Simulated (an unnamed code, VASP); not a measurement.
# Ti8H: VASP beside the unnamed code

The input INCAR:

```
PREC = Accurate ; ENCUT = 600
EDIFF = 1E-6 ; ISMEAR = 0
SIGMA = 0.1 ; LREAL = F
LASPH = T ; NELM = 80
ALGO = Normal ; ISIF = 3
LWAVE = F ; LCHARG = F
GGA = PE ; IBRION = 2
NSW = 90 ; EDIFFG = -0.0325
```

Contents of KPOINTS:

```
Automatic mesh
0
Gamma
  4 4 4
```

Contents of POSCAR:

```
Ti8H
1.0
    0.0000000000      4.1126771090      4.1126771090
    4.1126771090      0.0000000000      4.1126771090
    4.1126771090      4.1126771090      0.0000000000
Ti H
8 1
Direct
    0.0000000000      0.0000000000      0.0000000000
    0.0000000000      0.0000000000      0.5000000000
    0.0000000000      0.5000000000      0.0000000000
    0.0000000000      0.5000000000      0.5000000000
    0.5000000000      0.0000000000      0.0000000000
    0.5000000000      0.0000000000      0.5000000000
    0.5000000000      0.5000000000      0.0000000000
    0.5000000000      0.5000000000      0.5000000000
    0.2500000000      0.2500000000      0.2500000000
```

Input for the unnamed code:

```yaml
crystal:
  lattice:
    - [0.0, 4.112677109, 4.112677109]
    - [4.112677109, 0.0, 4.112677109]
    - [4.112677109, 4.112677109, 0.0]
  atoms:
    - { symbol: Ti, position: [0.0, 0.0, 0.0] }
    - { symbol: Ti, position: [0.0, 0.0, 0.5] }
    - { symbol: Ti, position: [0.0, 0.5, 0.0] }
    - { symbol: Ti, position: [0.0, 0.5, 0.5] }
    - { symbol: Ti, position: [0.5, 0.0, 0.0] }
    - { symbol: Ti, position: [0.5, 0.0, 0.5] }
    - { symbol: Ti, position: [0.5, 0.5, 0.0] }
    - { symbol: Ti, position: [0.5, 0.5, 0.5] }
    - { symbol: H, position: [0.25, 0.25, 0.25] }
basis:
  ecutwfc: 420
kpoints:
  mp_grid: { grid: [4, 4, 4] }
hamiltonian:
  xc: pbe
scf:
  occupations: { method: gaussian, width: 0.1 }
output:
  forces: true
  stress: true
  eigenvalues: true
relax:
  adjacent_minimum: "off"
  f_tol: 0.0325
  max_steps: 70
  cell: { stress_tol: 0.24 }
```

Alike in both runs: task relaxation of cell and atoms; functional PBE; k mesh 4 × 4 × 4; occupations gaussian, width 0.1 eV; no spin polarisation.

|  | VASP | unnamed code |
| --- | --- | --- |
| version | VASP 6.6.1 | unnamed code |
| potentials or method | VASP PAW PBE potentials, release 64 (Ti_sv, H) | scalar-relativistic, plane waves, PAW |
| plane-wave cutoff (eV) | 600 | 420 |
| valence electrons in the cell | 97 | 97 |

```tsv
	VASP	unnamed code	unnamed code less VASP
gap on the k mesh at the Fermi level, each at its own relaxed structure (eV)	none	none	-
relaxed volume (Å³/atom)	15.57	15.61	+0.039
relaxed length of the cell vector where the two differ most in proportion (Å)	5.831	5.836	+0.0048
```

A gap of «none» marks a metal or a gap that the smearing closes.

Time and hardware:

- unnamed code: 11 s of wall time on 2 threads of an Arm Neoverse V2, started by `dft run input.yaml --threads 2 --pin off --max-ram 5120MiB --backend cpu --events-out ev --progress --plain --runs-dir out`.

Each time is that of a single run on a shared host, so it is rough. The unnamed code's time covers its whole relaxation, of 5 steps. The unnamed code was a development build. These times show the scale of the cost.
